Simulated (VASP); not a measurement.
A run of VASP 6.6.1:

File INCAR:

```
  PREC = Accurate
  ENCUT = 400
  EDIFF = 1E-6
  ISMEAR = 0
  SIGMA = 0.02
  LREAL = F
  LASPH = T
  NELM = 120
  ALGO = Normal
  ISIF = 2
  LWAVE = F
  LCHARG = F
  LDIPOL = T
  IDIPOL = 3
  DIPOL = 0.5 0.5 0.500
  GGA = PE
  IVDW = 12
  NBANDS = 18
  GGA_COMPAT = F
  NELMDL = -8
```

KPOINTS

```
Automatic mesh
0
Gamma
  9 9 1
```

The input POSCAR:

```
Te2Pt
1.0
    4.1330000000      0.0000000000      0.0000000000
   -2.0665000000      3.5792829938      0.0000000000
    0.0000000000      0.0000000000     31.4383923286
Te Pt
2 1
Direct
    0.6666666667      0.3333333333      0.4528760891
    0.3333333333      0.6666666667      0.5471239109
    0.0000000000      0.0000000000      0.5000000000
```

Potentials or basis: VASP PAW PBE potentials, release 64 (Te, Pt).

Run with:

```console
$ cat potpaw_PBE.64/Te/POTCAR potpaw_PBE.64/Pt/POTCAR > POTCAR
$ mpirun -np 1 vasp_std > vasp.out
```

Hardware: 1 thread of Intel Xeon 8481C, with other jobs on the host.

Task: Estimate the wall time of this run.

Result: It took 2.1 min on 1 thread of Intel Xeon 8481C, on a shared host, peak memory 0.45 GiB. Counts: scf iterations 24, k points 12.
